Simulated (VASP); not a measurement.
The system is Hg2O.

```
Hg O
1.0
     4.40706    0.00000    0.00000
     0.00000    4.40706    0.00000
     0.00000    0.00000    3.85095
Hg O
2 1
Direct
  0.00000 0.50000 0.00000
  0.50000 0.00000 0.00000
  0.00000 0.00000 0.00000
```

The cell was generated, and may not be a known phase.

- Program: VASP 6.6.1
- Task: relaxation of cell and atoms
- Functional: PBE
- Potentials or basis: VASP PAW PBE potentials, release 64 (Hg, O)
- Cutoff: 600 eV
- k mesh: 3 × 3 × 4
- Occupations: gaussian, width 0.15 eV
- Spin: no spin polarisation

At the start: pressure 7.4 GPa; volume 24.93 Å³/atom.

Problem. How do energy, volume and symmetry change on relaxing?

Solution. Over 7 steps the energy falls by 98.4 meV/atom and the volume is 26.79 Å³/atom (+7.4 %); space group P4/mmm (No. 123, to 0.1 Å) before and after.

The path:
| step | energy change (eV) | largest force (eV/Å) | pressure (GPa) | volume (Å³) |
| --- | --- | --- | --- | --- |
| 1 | 0.0000 | 0.0000 | 7.39 | 74.79 |
| 2 | -0.2418 | 0.0000 | -2.30 | 87.75 |
| 3 | -0.2861 | 0.0000 | -0.21 | 83.67 |
| 4 | -0.2861 | 0.0000 | -0.09 | 83.48 |
| 5 | -0.2871 | 0.0000 | -0.10 | 83.17 |
| 6 | -0.2900 | 0.0000 | -0.10 | 82.24 |
| 7 | -0.2951 | 0.0000 | -0.08 | 80.37 |

Final structure:
```
CELL_PARAMETERS angstrom
4.66190 0.00000 0.00000
0.00000 4.66190 0.00000
0.00000 0.00000 3.69779
ATOMIC_POSITIONS crystal
Hg 0.00000 0.50000 0.00000
Hg 0.50000 0.00000 0.00000
O 0.00000 0.00000 0.00000
```

Caveat: the k points lie up to 0.45 Å⁻¹ apart in the final cell, too coarse for converged energies and pressures of a metal.

Timing: the PBE cell relaxation behind this (3 atoms in its input) took 87 s of wall time on one MPI rank of Intel Xeon (Emerald Rapids). The command was `mpirun -np 1 vasp_std > vasp.out`. The host was shared, so the time is rough.
